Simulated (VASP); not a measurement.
# Sr (Fm-3m) in VASP: single point with PBEsol

Aim: the single point of Sr with PBEsol.

Program: VASP 6.6.1. These are calculated values, not measurements. Logs are shortened: lines on timing, memory, paths and dates and some standing lists are left out, and cuts for length are marked.

## Step 1: The cell of the first run

The structure is cubic, space group Fm-3m (No. 225). The conventional cell has a = 10.332 Å, b = 10.332 Å, c = 10.332 Å, α = 90.00°, β = 90.00°, γ = 90.00°.

## Step 2: Single point, PBEsol

The input, INCAR:

```
SYSTEM = Sr
PREC = Accurate
ENCUT = 520
EDIFF = 1E-7
ISMEAR = -1
SIGMA = 0.1
LREAL = .FALSE.
LASPH = .TRUE.
NELM = 80
ALGO = Normal
ISIF = 2
LWAVE = .FALSE.
LCHARG = .FALSE.
GGA = PS
NBANDS = 11
```

The input, KPOINTS:

```
regular mesh
0
G
  4 4 4
  0 0 0
```

The input, POSCAR:

```
Sr
1.0
    0.0000000000      5.1658560000      5.1658560000
    5.1658560000      0.0000000000      5.1658560000
    5.1658560000      5.1658560000      0.0000000000
Sr
1
Direct
    0.0000000000      0.0000000000      0.0000000000
```

Potentials or basis: VASP PAW PBE potentials, release 64 (Sr_sv).

Started as:

```
cat potpaw_PBE.64/Sr_sv/POTCAR > POTCAR
mpirun -np 1 vasp_std > vasp.out
```

OUTCAR:

```text
SYSTEM = Sr
   PREC = Accurate
   ENCUT = 520
   EDIFF = 1E-7
   ISMEAR = -1
   LREAL = .FALSE.
   LASPH = .TRUE.
   NELM = 80
   ISIF = 2
   GGA = PS

 ion  position               nearest neighbor table
   1  0.000  0.000  0.000-

  LATTYP: Found a face centered cubic cell.
 ALAT       =    10.3317120000

  Lattice vectors:

 A1 = (   0.0000000000,   5.1658560000,   5.1658560000)
 A2 = (   5.1658560000,   0.0000000000,   5.1658560000)
 A3 = (   5.1658560000,   5.1658560000,   0.0000000000)

Analysis of symmetry for initial positions (statically):
=====================================================================
 Subroutine PRICEL returns:
 Original cell was already a primitive cell.

 Routine SETGRP: Setting up the symmetry group for a
 face centered cubic supercell.

 Subroutine GETGRP returns: Found 48 space group operations
 (whereof 48 operations were pure point group operations)
 out of a pool of 48 trial point group operations.

The static configuration has the point symmetry O_h .

Analysis of symmetry for dynamics (positions and initial velocities):
=====================================================================
 Subroutine PRICEL returns:
 Original cell was already a primitive cell.

 Routine SETGRP: Setting up the symmetry group for a
 face centered cubic supercell.

 Subroutine GETGRP returns: Found 48 space group operations
 (whereof 48 operations were pure point group operations)
 out of a pool of 48 trial point group operations.

The dynamic configuration has the point symmetry O_h .

 Subroutine INISYM returns: Found 48 space group operations
 (whereof 48 operations are pure point group operations),
 and found     1 'primitive' translations

----------------------------------------------------------------------------------------

                                     Primitive cell

  volume of cell :     275.7128

  direct lattice vectors                    reciprocal lattice vectors
     0.000000000  5.165856000  5.165856000    -0.096789380  0.096789380  0.096789380
     5.165856000  0.000000000  5.165856000     0.096789380 -0.096789380  0.096789380
     5.165856000  5.165856000  0.000000000     0.096789380  0.096789380 -0.096789380

  length of vectors
     7.305623616  7.305623616  7.305623616     0.167644124  0.167644124  0.167644124

  position of ions in fractional coordinates (direct lattice)
     0.000000000  0.000000000  0.000000000

  ion indices of the primitive-cell ions
   primitive index   ion index
                 1           1

----------------------------------------------------------------------------------------

 KPOINTS: regular mesh

Automatic generation of k-mesh.
 Grid dimensions read from file:
 generate k-points for:    4    4    4

 Generating k-lattice:

  Cartesian coordinates                     Fractional coordinates (reciprocal lattice)
    -0.024197345  0.024197345  0.024197345     0.250000000  0.000000000  0.000000000
     0.024197345 -0.024197345  0.024197345     0.000000000  0.250000000  0.000000000
     0.024197345  0.024197345 -0.024197345     0.000000000  0.000000000  0.250000000

  Length of vectors
     0.041911031  0.041911031  0.041911031

  Shift w.r.t. Gamma in fractional coordinates (k-lattice)
     0.000000000  0.000000000  0.000000000

 Subroutine IBZKPT returns following result:
 ===========================================

 Found      8 irreducible k-points:

 Following reciprocal coordinates:
            Coordinates               Weight
  0.000000  0.000000  0.000000      1.000000
  0.250000  0.000000  0.000000      8.000000
  0.500000  0.000000  0.000000      4.000000
  0.250000  0.250000  0.000000      6.000000
  0.500000  0.250000  0.000000     24.000000
 -0.250000  0.250000  0.000000     12.000000
  0.500000  0.500000  0.000000      3.000000
 -0.250000  0.500000  0.250000      6.000000
   k-points           NKPTS =      8   k-points in BZ     NKDIM =      8   number of bands    NBANDS=     11
   number of dos      NEDOS =    301   number of ions     NIONS =      1
   total plane-waves  NPLWV = 157464
   dimension x,y,z NGX =    54 NGY =   54 NGZ =   54
   dimension x,y,z NGXF=   108 NGYF=  108 NGZF=  108
   ions per type =               1
   NGX,Y,Z   is equivalent  to a cutoff of  12.29, 12.29, 12.29 a.u.
   NGXF,Y,Z  is equivalent  to a cutoff of  24.58, 24.58, 24.58 a.u.
 SYSTEM =  Sr
   PREC   = accura    normal or accurate (medium, high low for compatibility)
   ISTART =      0    job   : 0-new  1-cont  2-samecut
   ICHARG =      2    charge: 1-file 2-atom 10-const
   ISPIN  =      1    spin polarized calculation?
   LNONCOLLINEAR =      F non collinear calculations
   LSORBIT =      F    spin-orbit coupling
   LASPH  =      T    aspherical Exc in radial PAW
   ENCUT  =  520.0 eV  38.22 Ry    6.18 a.u.  13.58 13.58 13.58*2*pi/ulx,y,z
   NELM   =     80;   NELMIN=  2; NELMDL= -5     # of ELM steps
   EDIFF  = 0.1E-06   stopping-criterion for ELM
   LREAL  =      F    real-space projection
   EDIFFG = 0.1E-05   stopping-criterion for IOM
   NSW    =      0    number of steps for IOM
   IBRION =     -1    ionic relax: 0-MD 1-quasi-New 2-CG
   NFREE  =      0    steps in history (QN), initial steepest desc. (CG)
   ISIF   =      2    stress and relaxation
   ISYM   =      2    0-nonsym 1-usesym 2-fastsym
   POTIM  = 0.5000    time-step for ionic-motion
   TEBEG  =    0.0;   TEEND  =   0.0 temperature during run
   PSTRESS=    0.0 pullay stress
   NELECT =      10.0000    total number of electrons
   NUPDOWN=      -1.0000    fix difference up-down
   EMIN   =  10.00;   EMAX   =-10.00  energy-range for DOS
   EFERMI =   0.00;   METHOD = LEGACY
   ISMEAR =    -1;   SIGMA  =   0.10  broadening in eV -4-tet -1-fermi 0-gaus
   EFERMI_NEDOS =   21; number of points for ismear=-14 and -15
   IALGO  =     38    algorithm
   IMIX   =      4    mixing-type and parameters
     AMIX     =   0.40;   BMIX     =  1.00
     AMIX_MAG =   1.60;   BMIX_MAG =  1.00
  volume/ion in A,a.u.               =     275.71      1860.60
  Fermi-wavevector in a.u.,A,eV,Ry     =   0.541904  1.024050  3.995489  0.293660
  Thomas-Fermi vector in A             =   1.569695
   LORBIT       =      0    0 simple, 1 ext, 2 COOP (PROOUT), +10 PAW based schemes
   GGA     = PS    functional components
   LHFCALC =     F    Hartree Fock is set to
   AEXX    =    0.0000 exact exchange contribution
   IVDW    =     0    specifies the selected vdW correction
   LEPSILON=     F    determine dielectric tensor
   LRPA    =     F    only Hartree local field effects (RPA)
 non-spin polarized calculation
  energy-cutoff  :      520.00
  volume of cell :      275.71
 maximum number of plane-waves:      7456
   NGX = 27   NGY = 27   NGZ = 27

 number of electron      10.0000000 magnetization

 Free energy of the ion-electron system (eV)
  ---------------------------------------------------
  ext. energy  EPLUGINS =         0.00000000
  ---------------------------------------------------
  free energy    TOTEN  =        -0.13309434 eV

  energy without entropy =       -0.13073727  energy(sigma->0) =       -0.13191581

 E-fermi :  -1.6045     XC(G=0):  -3.5292

 val. band max:       -2.1634954828   @ k =  -0.2500   0.5000   0.2500
 cond. band min:      -1.0954040330   @ k =   0.5000   0.0000   0.0000
 fundamental gap:      1.0680914498
 Fermi energy:        -1.6044502824

 k-point     1 :       0.0000    0.0000    0.0000
  band No.  band energies     occupation
      1     -39.8250      2.00000
      2     -21.7550      2.00000
      3     -21.7550      2.00000
      4     -21.7550      2.00000
      5      -2.9879      2.00000
      6      -0.2699      0.00000
      7      -0.2699      0.00000
      8      -0.2699      0.00000
      9      -0.0865      0.00000
     10      -0.0865      0.00000
     11       1.0502      0.00000

 k-point     2 :       0.2500    0.0000    0.0000
  band No.  band energies     occupation
      1     -39.8250      2.00000
      2     -21.7550      2.00000
      3     -21.7550      2.00000
      4     -21.7550      2.00000
      5      -2.7699      1.99998
      6      -0.5147      0.00004
      7      -0.2425      0.00000
      8      -0.2425      0.00000
      9      -0.0756      0.00000
     10      -0.0756      0.00000
     11       0.0604      0.00000

 k-point     3 :       0.5000    0.0000    0.0000
  band No.  band energies     occupation
      1     -39.8250      2.00000
      2     -21.7551      2.00000
      3     -21.7550      2.00000
      4     -21.7550      2.00000
      5      -2.4270      1.99946
      6      -1.0954      0.01224
      7      -0.2777      0.00000
      8      -0.2777      0.00000
      9      -0.2500      0.00000
     10       0.0489      0.00000
     11       0.0489      0.00000

 k-point     4 :       0.2500    0.2500    0.0000
  band No.  band energies     occupation
      1     -39.8250      2.00000
      2     -21.7550      2.00000
      3     -21.7550      2.00000
      4     -21.7550      2.00000
      5      -2.6939      1.99996
      6      -0.4263      0.00002
      7      -0.2702      0.00000
      8      -0.1941      0.00000
      9      -0.1941      0.00000
     10      -0.0286      0.00000
     11      -0.0240      0.00000

 k-point     5 :       0.5000    0.2500    0.0000
  band No.  band energies     occupation
      1     -39.8250      2.00000
      2     -21.7550      2.00000
      3     -21.7550      2.00000
      4     -21.7550      2.00000
      5      -2.3306      1.99860
      6      -0.8772      0.00139
      7      -0.5332      0.00004
      8      -0.3962      0.00001
      9      -0.1851      0.00000
     10       0.0257      0.00000
     11       0.0583      0.00000

 k-point     6 :      -0.2500    0.2500    0.0000
  band No.  band energies     occupation
      1     -39.8250      2.00000
      2     -21.7550      2.00000
      3     -21.7550      2.00000
      4     -21.7550      2.00000
      5      -2.4641      1.99963
      6      -0.6695      0.00017
      7      -0.6291      0.00012
      8      -0.2552      0.00000
      9      -0.1911      0.00000
     10      -0.0869      0.00000
     11       0.0922      0.00000

 k-point     7 :       0.5000    0.5000    0.0000
  band No.  band energies     occupation
      1     -39.8250      2.00000
      2     -21.7551      2.00000
      3     -21.7550      2.00000
      4     -21.7550      2.00000
      5      -2.1942      1.99452
      6      -0.9293      0.00233
      7      -0.5606      0.00006
      8      -0.4456      0.00002
      9       0.0424      0.00000
     10       0.0842      0.00000
     11       0.0846      0.00000

 k-point     8 :      -0.2500    0.5000    0.2500
  band No.  band energies     occupation
      1     -39.8250      2.00000
      2     -21.7550      2.00000
      3     -21.7550      2.00000
      4     -21.7550      2.00000
      5      -2.1635      1.99256
      6      -0.7709      0.00048
      7      -0.7709      0.00048
      8      -0.6660      0.00017
      9      -0.0565      0.00000
     10       0.1115      0.00000
     11       0.1206      0.00000

------------------------ aborting loop because EDIFF is reached ----------------------------------------

  FORCE on cell =-STRESS in cart. coord.  units (eV):
  Direction    XX          YY          ZZ          XY          YZ          ZX
  --------------------------------------------------------------------------------------
  -------------------------------------------------------------------------------------
  Total       -0.3696809     -0.3696809     -0.3696809      0.0000000     -0.0000000      0.0000000
  in kB       -2.1482298     -2.1482298     -2.1482298      0.0000000     -0.0000000      0.0000000
  external PRESSURE =      -2.1482298 kB  Pullay stress =       0.0000000 kB

 VOLUME and BASIS-vectors are now :
 -----------------------------------------------------------------------------
  energy-cutoff  :      520.00
  volume of cell :      275.71
      direct lattice vectors                 reciprocal lattice vectors
     0.000000000  5.165856000  5.165856000    -0.096789380  0.096789380  0.096789380
     5.165856000  0.000000000  5.165856000     0.096789380 -0.096789380  0.096789380
     5.165856000  5.165856000  0.000000000     0.096789380  0.096789380 -0.096789380

 POSITION                                       TOTAL-FORCE (eV/Angst)
 -----------------------------------------------------------------------------------
      0.00000      0.00000      0.00000         0.000000      0.000000     -0.000000
 -----------------------------------------------------------------------------------
    total drift:                               -0.000000      0.000000     -0.000000

  FREE ENERGIE OF THE ION-ELECTRON SYSTEM (eV)
  ---------------------------------------------------
  free  energy   TOTEN  =        -0.1330943437 eV

  energy  without entropy=       -0.1307372711  energy(sigma->0) =       -0.13191581
```

Run time: 29 s. Hardware: 1 thread of Intel Xeon Platinum 8488C (Sapphire Rapids), shared host; peak memory 0.36 GiB.

Results:

| Item | Value |
| --- | --- |
| Free energy | -0.1331 eV |
| Pressure | -0.2 GPa |
| Band gap on the k mesh | 1.07 eV (least direct gap 1.26 eV) |

Caveat: the nearest neighbours stand farther apart than a usual bond; the PAW data sets were made with another functional, which shifts forces and pressure a little. A k mesh can miss the band edges.
